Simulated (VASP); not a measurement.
# BaTe (Fm-3m) in VASP: notebook

Aim: see how the results for BaTe move with the level of theory and the settings. Levels: HSE06, LDA. Tasks: single point.

Program: VASP 6.6.1. These are calculated values, not measurements. Logs are shortened: lines on timing, memory, paths and dates and some standing lists are left out, and cuts for length are marked.

## 1. The cell of the first run

It takes space group Fm-3m (No. 225, cubic). Conventional cell: a = 6.910 Å, b = 6.910 Å, c = 6.910 Å, α = 90.00°, β = 90.00°, γ = 90.00°. Within 4.5 Å of Ba (site symmetry m-3m) lie 6 Te at 3.45 Å. Te (site symmetry m-3m) has 6 Ba at 3.45 Å within 4.5 Å.

## 2. Single point, HSE06

File POSCAR:

```
BaTe
1.0
    0.0000000000      3.4548735670      3.4548735670
    3.4548735670      0.0000000000      3.4548735670
    3.4548735670      3.4548735670      0.0000000000
Ba Te
1 1
Direct
    0.0000000000      0.0000000000      0.0000000000
    0.5000000000      0.5000000000      0.5000000000
```

File INCAR.step1:

```
SYSTEM = BaTe
PREC = Accurate
ENCUT = 520
EDIFF = 1E-5
ISMEAR = -1
SIGMA = 0.05
LREAL = .FALSE.
LASPH = .TRUE.
NELM = 60
ALGO = Normal
ISIF = 2
LWAVE = .TRUE.
GGA = PE
NBANDS = 15
```

File INCAR.step2:

```
SYSTEM = BaTe
PREC = Accurate
ENCUT = 520
EDIFF = 1E-6
ISMEAR = -1
SIGMA = 0.05
LREAL = .FALSE.
LASPH = .TRUE.
NELM = 60
ALGO = Normal
ISIF = 2
LWAVE = .FALSE.
LCHARG = .TRUE.
GGA = PE
LHFCALC = .TRUE.
HFSCREEN = 0.2079
PRECFOCK = Normal
LELF = .TRUE.
LVHAR = .TRUE.
ISTART = 1
NBANDS = 15
```

File KPOINTS:

```
regular mesh
0
G
  4 4 4
  0 0 0
```

Potentials or basis: VASP PAW PBE potentials, release 64 (Ba_sv, Te).

Started as:

```sh
$ cat potpaw_PBE.64/Ba_sv/POTCAR potpaw_PBE.64/Te/POTCAR > POTCAR
$ cp INCAR.step1 INCAR
$ mpirun -np 1 vasp_std > vasp.out
$ cp INCAR.step2 INCAR
$ mpirun -np 1 vasp_std > vasp.out
```

OUTCAR:

```text
SYSTEM = BaTe
   PREC = Accurate
   ENCUT = 520
   EDIFF = 1E-6
   ISMEAR = -1
   LREAL = .FALSE.
   LASPH = .TRUE.
   NELM = 60
   ISIF = 2
   GGA = PE
   LHFCALC = .TRUE.
   HFSCREEN = 0.2079
   PRECFOCK = Normal
   ISTART = 1

 ion  position               nearest neighbor table
   1  0.000  0.000  0.000-   2 3.45   2 3.45   2 3.45   2 3.45   2 3.45   2 3.45
   2  0.500  0.500  0.500-   1 3.45   1 3.45   1 3.45   1 3.45   1 3.45   1 3.45

  LATTYP: Found a face centered cubic cell.
 ALAT       =     6.9097471340

  Lattice vectors:

 A1 = (   0.0000000000,   3.4548735670,   3.4548735670)
 A2 = (   3.4548735670,   0.0000000000,   3.4548735670)
 A3 = (   3.4548735670,   3.4548735670,   0.0000000000)

Analysis of symmetry for initial positions (statically):
=====================================================================
 Subroutine PRICEL returns:
 Original cell was already a primitive cell.

 Routine SETGRP: Setting up the symmetry group for a
 face centered cubic supercell.

 Subroutine GETGRP returns: Found 48 space group operations
 (whereof 48 operations were pure point group operations)
 out of a pool of 48 trial point group operations.

The static configuration has the point symmetry O_h .

Analysis of symmetry for dynamics (positions and initial velocities):
=====================================================================
 Subroutine PRICEL returns:
 Original cell was already a primitive cell.

 Routine SETGRP: Setting up the symmetry group for a
 face centered cubic supercell.

 Subroutine GETGRP returns: Found 48 space group operations
 (whereof 48 operations were pure point group operations)
 out of a pool of 48 trial point group operations.

The dynamic configuration has the point symmetry O_h .

 Subroutine INISYM returns: Found 48 space group operations
 (whereof 48 operations are pure point group operations),
 and found     1 'primitive' translations

----------------------------------------------------------------------------------------

                                     Primitive cell

  volume of cell :      82.4758

  direct lattice vectors                    reciprocal lattice vectors
     0.000000000  3.454873567  3.454873567    -0.144723096  0.144723096  0.144723096
     3.454873567  0.000000000  3.454873567     0.144723096 -0.144723096  0.144723096
     3.454873567  3.454873567  0.000000000     0.144723096  0.144723096 -0.144723096

  length of vectors
     4.885929055  4.885929055  4.885929055     0.250667756  0.250667756  0.250667756

  position of ions in fractional coordinates (direct lattice)
     0.000000000  0.000000000  0.000000000
     0.500000000  0.500000000  0.500000000

  ion indices of the primitive-cell ions
   primitive index   ion index
                 1           1
                 2           2

----------------------------------------------------------------------------------------

 KPOINTS: regular mesh

Automatic generation of k-mesh.
 Grid dimensions read from file:
 generate k-points for:    4    4    4

 Generating k-lattice:

  Cartesian coordinates                     Fractional coordinates (reciprocal lattice)
    -0.036180774  0.036180774  0.036180774     0.250000000  0.000000000  0.000000000
     0.036180774 -0.036180774  0.036180774     0.000000000  0.250000000  0.000000000
     0.036180774  0.036180774 -0.036180774     0.000000000  0.000000000  0.250000000

  Length of vectors
     0.062666939  0.062666939  0.062666939

  Shift w.r.t. Gamma in fractional coordinates (k-lattice)
     0.000000000  0.000000000  0.000000000

 Subroutine IBZKPT returns following result:
 ===========================================

 Found      8 irreducible k-points:

 Following reciprocal coordinates:
            Coordinates               Weight
  0.000000  0.000000  0.000000      1.000000
  0.250000  0.000000  0.000000      8.000000
  0.500000  0.000000  0.000000      4.000000
  0.250000  0.250000  0.000000      6.000000
  0.500000  0.250000  0.000000     24.000000
 -0.250000  0.250000  0.000000     12.000000
  0.500000  0.500000  0.000000      3.000000
 -0.250000  0.500000  0.250000      6.000000
   k-points           NKPTS =      8   k-points in BZ     NKDIM =     64   number of bands    NBANDS=     15
   number of dos      NEDOS =    301   number of ions     NIONS =      2
   total plane-waves  NPLWV =  46656
   dimension x,y,z NGX =    36 NGY =   36 NGZ =   36
   dimension x,y,z NGXF=    72 NGYF=   72 NGZF=   72
   ions per type =               1   1
   NGX,Y,Z   is equivalent  to a cutoff of  12.25, 12.25, 12.25 a.u.
   NGXF,Y,Z  is equivalent  to a cutoff of  24.50, 24.50, 24.50 a.u.
 SYSTEM =  BaTe
   PREC   = accura    normal or accurate (medium, high low for compatibility)
   ISTART =      1    job   : 0-new  1-cont  2-samecut
   ICHARG =      0    charge: 1-file 2-atom 10-const
   ISPIN  =      1    spin polarized calculation?
   LNONCOLLINEAR =      F non collinear calculations
[... 87 lines left out ...]
      2     -11.2469      2.00000
      3     -10.9195      2.00000
      4     -10.9195      2.00000
      5      -7.9541      2.00000
      6       0.5066      2.00000
      7       1.2620      2.00000
      8       1.2620      2.00000
      9       5.9388      0.00000
     10       6.5618      0.00000
     11       6.5618      0.00000
     12       7.8827      0.00000
     13       8.1397      0.00000
     14       8.1397      0.00000
     15      11.4568      0.00000

 k-point     3 :       0.5000    0.0000    0.0000
  band No.  band energies     occupation
      1     -26.7905      2.00000
      2     -11.5040      2.00000
      3     -10.9236      2.00000
      4     -10.9236      2.00000
      5      -7.4777      2.00000
      6      -0.5133      2.00000
      7       0.7334      2.00000
      8       0.7334      2.00000
      9       6.9897      0.00000
     10       7.8661      0.00000
     11       8.0368      0.00000
     12       8.0368      0.00000
     13       9.9566      0.00000
     14       9.9566      0.00000
     15      10.9229      0.00000

 k-point     4 :       0.2500    0.2500    0.0000
  band No.  band energies     occupation
      1     -26.7968      2.00000
      2     -11.1700      2.00000
      3     -10.9696      2.00000
      4     -10.9696      2.00000
      5      -8.0455      2.00000
      6       0.3015      2.00000
      7       1.6734      2.00000
      8       1.6734      2.00000
      9       4.7799      0.00000
     10       6.7358      0.00000
     11       6.8699      0.00000
     12       7.6103      0.00000
     13       7.6103      0.00000
     14      10.4281      0.00000
     15      11.9044      0.00000

 k-point     5 :       0.5000    0.2500    0.0000
  band No.  band energies     occupation
      1     -26.7874      2.00000
      2     -11.3166      2.00000
      3     -11.0273      2.00000
      4     -10.9750      2.00000
      5      -7.8353      2.00000
      6       0.2174      2.00000
      7       0.8871      2.00000
      8       1.1261      2.00000
      9       5.4461      0.00000
     10       8.0436      0.00000
     11       8.3969      0.00000
     12       8.5772      0.00000
     13       8.5865      0.00000
     14       9.4750      0.00000
     15      10.6561      0.00000

 k-point     6 :      -0.2500    0.2500    0.0000
  band No.  band energies     occupation
      1     -26.7905      2.00000
      2     -11.3389      2.00000
      3     -11.0385      2.00000
      4     -10.9251      2.00000
      5      -7.7218      2.00000
      6      -0.0652      2.00000
      7       0.8127      2.00000
      8       1.1571      2.00000
      9       6.7052      0.00000
     10       7.0533      0.00000
     11       7.2671      0.00000
     12       7.8194      0.00000
     13       8.8289      0.00000
     14      10.8802      0.00000
     15      11.7224      0.00000

 k-point     7 :       0.5000    0.5000    0.0000
  band No.  band energies     occupation
      1     -26.7843      2.00000
      2     -11.1918      2.00000
      3     -11.0252      2.00000
      4     -11.0252      2.00000
      5      -8.2166      2.00000
      6       0.7363      2.00000
      7       1.5845      2.00000
      8       1.5845      2.00000
      9       4.1557      0.00000
     10       7.4461      0.00000
     11       7.6991      0.00000
     12       8.8095      0.00000
     13       9.0022      0.00000
     14       9.0022      0.00000
     15      11.0095      0.00000

 k-point     8 :      -0.2500    0.5000    0.2500
  band No.  band energies     occupation
      1     -26.7842      2.00000
      2     -11.1313      2.00000
      3     -11.1083      2.00000
      4     -11.1083      2.00000
      5      -7.9262      2.00000
      6       0.5638      2.00000
      7       0.9613      2.00000
      8       0.9613      2.00000
      9       6.3858      0.00000
     10       6.3858      0.00000
     11       7.8762      0.00000
     12       8.2933      0.00000
     13       9.0189      0.00000
     14      11.4356      0.00000
     15      11.6548      0.00000

------------------------ aborting loop because EDIFF is reached ----------------------------------------

  FORCE on cell =-STRESS in cart. coord.  units (eV):
  Direction    XX          YY          ZZ          XY          YZ          ZX
  --------------------------------------------------------------------------------------
  -------------------------------------------------------------------------------------
  Total        1.1817723      1.1817723      1.1817723      0.0000000      0.0000000      0.0000000
  in kB       22.9571474     22.9571474     22.9571474      0.0000000      0.0000000      0.0000000
  external PRESSURE =      22.9571474 kB  Pullay stress =       0.0000000 kB

 VOLUME and BASIS-vectors are now :
 -----------------------------------------------------------------------------
  energy-cutoff  :      520.00
  volume of cell :       82.48
      direct lattice vectors                 reciprocal lattice vectors
     0.000000000  3.454873567  3.454873567    -0.144723096  0.144723096  0.144723096
     3.454873567  0.000000000  3.454873567     0.144723096 -0.144723096  0.144723096
     3.454873567  3.454873567  0.000000000     0.144723096  0.144723096 -0.144723096

 POSITION                                       TOTAL-FORCE (eV/Angst)
 -----------------------------------------------------------------------------------
      0.00000      0.00000      0.00000         0.000000      0.000000      0.000000
      3.45487      3.45487      3.45487        -0.000000     -0.000000     -0.000000
 -----------------------------------------------------------------------------------
    total drift:                               -0.000000     -0.000000     -0.000000

  FREE ENERGIE OF THE ION-ELECTRON SYSTEM (eV)
  ---------------------------------------------------
  free  energy   TOTEN  =        -9.7623246686 eV

  energy  without entropy=       -9.7623246685  energy(sigma->0) =       -9.76232467
```

Wall time 6.5 min (1 thread of Intel Xeon Platinum 8559C (Emerald Rapids), shared host); peak memory 0.32 GiB.

Results:

```yaml
Free_energy: -9.7623 eV
Pressure: 2.3 GPa
Band_gap_on_the_k_mesh: 2.14 eV (least direct gap 2.57 eV)
```

Levels at points of the mesh, in eV from the valence-band top:
| k point | band 6 | band 7 | band 8 | band 9 | band 10 | band 11 |
| --- | --- | --- | --- | --- | --- | --- |
| (0.00, 0.00, 0.00) | 0.00 | 0.00 | 0.00 | 3.74 | 3.74 | 3.74 |
| (0.50, 0.00, 0.00) | -2.53 | -1.28 | -1.28 | 4.98 | 5.85 | 6.02 |
| (0.50, 0.50, 0.00) | -1.28 | -0.43 | -0.43 | 2.14 | 5.43 | 5.68 |

Caveat: the PAW data sets were made with another functional, which shifts forces and pressure a little; spin-orbit coupling is left out, which moves the levels of the heavy elements.

## 3. Single point, HSE06

This run uses another cell than the first one, of 42.03 Å³/atom.

File POSCAR:

```
BaTe
1.0
    0.0000000000      3.4768797245      3.4768797245
    3.4768797245      0.0000000000      3.4768797245
    3.4768797245      3.4768797245      0.0000000000
Ba Te
1 1
Direct
    0.0000000000      0.0000000000      0.0000000000
    0.5000000000      0.5000000000      0.5000000000
```

File INCAR.step1:

```
SYSTEM = BaTe
ALGO = Normal
EDIFF = 1E-5
ENCUT = 520
GGA = PE
ISIF = 2
ISMEAR = -1
LASPH = .TRUE.
LCHARG = .FALSE.
LREAL = .FALSE.
LWAVE = .TRUE.
NBANDS = 15
NELM = 100
PREC = Accurate
SIGMA = 0.05
```

File INCAR.step2:

```
SYSTEM = BaTe
ALGO = Normal
EDIFF = 1E-6
ENCUT = 520
GGA = PE
HFSCREEN = 0.2079
ISIF = 2
ISMEAR = -1
ISTART = 1
LASPH = .TRUE.
LCHARG = .FALSE.
LHFCALC = .TRUE.
LREAL = .FALSE.
LWAVE = .FALSE.
NBANDS = 15
NELM = 100
PREC = Accurate
PRECFOCK = Normal
SIGMA = 0.05
```

File KPOINTS:

```
k-points
0
G
  4 4 4
  0 0 0
```

Potentials or basis: VASP PAW PBE potentials, release 64 (Ba_sv, Te).

Started as:

```sh
$ cat potpaw_PBE.64/Ba_sv/POTCAR potpaw_PBE.64/Te/POTCAR > POTCAR
$ cp INCAR.step1 INCAR
$ mpirun -np 1 vasp_std > vasp.out
$ cp INCAR.step2 INCAR
$ mpirun -np 1 vasp_std > vasp.out
```

It took 7.2 min on 1 thread of Intel Xeon Platinum 8559C (Emerald Rapids), shared host; peak memory 0.34 GiB.

The run converged. Its results:

```yaml
Free_energy: -9.7815 eV
Pressure: 1.6 GPa
Band_gap_on_the_k_mesh: 2.19 eV (least direct gap 2.62 eV)
```

Levels at points of the mesh, in eV from the valence-band top:
| k point | band 4 | band 5 | band 6 | band 7 | band 8 | band 9 | band 10 | band 11 | band 12 | band 13 |
| --- | --- | --- | --- | --- | --- | --- | --- | --- | --- | --- |
| (0.00, 0.00, 0.00) | -12.97 | -10.44 | 0.00 | 0.00 | 0.00 | 3.74 | 3.76 | 3.76 | 3.76 | 4.41 |
| (0.50, 0.00, 0.00) | -12.98 | -9.51 | -2.47 | -1.24 | -1.24 | 4.95 | 5.80 | 5.98 | 5.98 | 7.89 |
| (0.50, 0.50, 0.00) | -13.07 | -10.19 | -1.27 | -0.43 | -0.43 | 2.19 | 5.40 | 5.60 | 6.70 | 6.92 |

Caveat: the PAW data sets were made with another functional, which shifts forces and pressure a little; spin-orbit coupling is left out, which moves the levels of the heavy elements.

## 4. Single point, LDA

This run uses another cell than the first one, of 39.65 Å³/atom.

File INCAR:

```
SYSTEM = BaTe
PREC = Accurate
ENCUT = 520
EDIFF = 1E-6
ISMEAR = 1
SIGMA = 0.05
LREAL = .False.
LASPH = .True.
NELM = 100
ALGO = Normal
ISIF = 2
LWAVE = .False.
LCHARG = .True.
GGA = CA
LELF = .True.
LVHAR = .True.
NBANDS = 15
```

File KPOINTS:

```
regular mesh
0
Gamma
  6 6 6
  0 0 0
```

File POSCAR:

```
BaTe
1.0
    0.0000000000      3.4100000000      3.4100000000
    3.4100000000      0.0000000000      3.4100000000
    3.4100000000      3.4100000000      0.0000000000
Ba Te
1 1
Direct
    0.0000000000      0.0000000000      0.0000000000
    0.5000000000      0.5000000000      0.5000000000
```

Potentials or basis: VASP PAW LDA potentials, release 64 (Ba_sv, Te).

Started as:

```sh
$ cat potpaw_LDA.64/Ba_sv/POTCAR potpaw_LDA.64/Te/POTCAR > POTCAR
$ mpirun -np 1 vasp_std > vasp.out
```

It took 7.5 s on 1 thread of Intel Xeon 6975P-C (Granite Rapids), shared host; peak memory 0.17 GiB.

The run converged. Its results:

- Free energy: -9.6010 eV
- Pressure: 1.3 GPa
- Band gap on the k mesh: 1.21 eV (least direct gap 1.59 eV)

Levels at points of the mesh, in eV from the valence-band top:
| k point | band 6 | band 7 | band 8 | band 9 | band 10 | band 11 |
| --- | --- | --- | --- | --- | --- | --- |
| (0.00, 0.00, 0.00) | 0.00 | 0.00 | 0.00 | 2.75 | 2.75 | 2.75 |
| (0.50, 0.00, 0.00) | -2.52 | -1.32 | -1.32 | 4.18 | 4.82 | 4.93 |
| (0.50, 0.50, 0.00) | -1.16 | -0.38 | -0.38 | 1.21 | 4.50 | 4.81 |

Caveat: spin-orbit coupling is left out, which moves the levels of the heavy elements.

## 5. Single point, LDA

This run uses another cell than the first one, of 39.65 Å³/atom.

File INCAR:

```
SYSTEM = BaTe
PREC     = Accurate       ! precision mode
ENCUT    = 520            ! plane-wave cutoff, eV
EDIFF    = 1E-6           ! SCF threshold, eV
ISMEAR   = 1              ! smearing method
SIGMA    = 0.05           ! smearing width, eV
LREAL    = .FALSE.        ! projectors in reciprocal space
LASPH    = .TRUE.         ! aspherical terms in the spheres
NELM     = 100            ! most SCF steps
ALGO     = Normal         ! electronic algorithm
ISIF     = 2              ! what is computed and relaxed
LWAVE    = .FALSE.        ! write WAVECAR
LCHARG   = .TRUE.         ! write CHGCAR
GGA      = CA             ! functional
LELF     = .TRUE.         ! ELF
LVHAR    = .TRUE.       
NBANDS   = 15             ! bands
```

File KPOINTS:

```
Automatic mesh
0
G
  8 8 8
  0 0 0
```

POSCAR is that of step 4.

Started as:

```sh
$ cat potpaw_LDA.64/Ba_sv/POTCAR potpaw_LDA.64/Te/POTCAR > POTCAR
$ mpirun -np 1 vasp_std > vasp.out
```

Wall time 11 s (1 thread of Intel Xeon 6975P-C (Granite Rapids), shared host); peak memory 0.19 GiB.

Results (log left out):

- Free energy: -9.6020 eV
- Pressure: 1.2 GPa
- Band gap on the k mesh: 1.21 eV (least direct gap 1.59 eV)

Levels at points of the mesh, in eV from the valence-band top:
```csv
k point,band 5,band 6,band 7,band 8,band 9,band 10,band 11,band 12
"(0.00, 0.00, 0.00)",-9.79,0.00,0.00,0.00,2.75,2.75,2.75,3.01
"(0.50, 0.00, 0.00)",-8.78,-2.52,-1.32,-1.32,4.18,4.82,4.93,4.93
"(0.50, 0.50, 0.00)",-9.56,-1.16,-0.38,-0.38,1.21,4.51,4.82,5.88
```

Caveat: spin-orbit coupling is left out, which moves the levels of the heavy elements.

## 6. Single point, LDA

This run uses another cell than the first one, of 39.65 Å³/atom.

File INCAR:

```
  ALGO = Normal
  EDIFF = 1E-6
  ENCUT = 520
  ISIF = 2
  ISMEAR = 1
  LASPH = True
  LCHARG = False
  LREAL = False
  LWAVE = False
  NBANDS = 15
  NELM = 100
  PREC = Accurate
  SIGMA = 0.05
```

File KPOINTS:

```
k-points
0
Gamma
  9 9 9
```

POSCAR is that of step 5.

Potentials or basis: VASP PAW LDA potentials, release 64 (Ba_sv, Te).

Started as:

```sh
$ cat potpaw_LDA.64/Ba_sv/POTCAR potpaw_LDA.64/Te/POTCAR > POTCAR
$ mpirun -np 1 vasp_std > vasp.out
```

Run time: 13 s. Hardware: 1 thread of Intel Xeon 6975P-C (Granite Rapids), shared host; peak memory 0.19 GiB.

It converged, with:

```yaml
Free_energy: -9.6021 eV
Pressure: 1.2 GPa
Band_gap_on_the_k_mesh: 1.24 eV (least direct gap 1.62 eV)
```

Levels at points of the mesh, in eV from the valence-band top:
```csv
k point,band 4,band 5,band 6,band 7,band 8,band 9,band 10,band 11,band 12,band 13
"(0.00, 0.00, 0.00)",-11.95,-9.79,0.00,0.00,0.00,2.75,2.75,2.75,3.01,3.51
```

Caveat: spin-orbit coupling is left out, which moves the levels of the heavy elements; an odd mesh through Γ misses points on the zone boundary, where band edges can lie.

## 7. Overview

```tsv
level	potentials or basis	cell	k mesh	smearing	grid for exact exchange (PRECFOCK)	share of exact exchange	screening parameter	gap on the mesh (eV)	pressure (GPa)
HSE06	VASP PAW PBE potentials, release 64 (Ba_sv, Te)	a = 4.886 Å, angles 60.0°, 2 atoms	4 × 4 × 4	fermi-dirac 0.05 eV	Normal	0.25	0.2079 1/Å	2.14	2.3
HSE06	VASP PAW PBE potentials, release 64 (Ba_sv, Te)	a = 4.917 Å, angles 60.0°, 2 atoms	4 × 4 × 4	fermi-dirac 0.05 eV	Normal	0.25	0.2079 1/Å	2.19	1.6
LDA	VASP PAW LDA potentials, release 64 (Ba_sv, Te)	a = 4.822 Å, angles 60.0°, 2 atoms	6 × 6 × 6	methfessel-paxton 0.05 eV	-	-	-	1.21	1.3
LDA	VASP PAW LDA potentials, release 64 (Ba_sv, Te)	a = 4.822 Å, angles 60.0°, 2 atoms	8 × 8 × 8	methfessel-paxton 0.05 eV	-	-	-	1.21	1.2
LDA	VASP PAW LDA potentials, release 64 (Ba_sv, Te)	a = 4.822 Å, angles 60.0°, 2 atoms	9 × 9 × 9	methfessel-paxton 0.05 eV	-	-	-	1.24	1.2
```

Alike in all rows: task single point; no spin polarisation; cutoff (eV) 520.

Caveats: spin-orbit coupling is left out, which moves the levels of the heavy elements; the PAW data sets were made with another functional, which shifts forces and pressure a little (at least some runs); an odd mesh through Γ misses points on the zone boundary, where band edges can lie (at least some runs).

Total energies depend on the potentials used, so only differences within one code and one set of settings carry meaning.
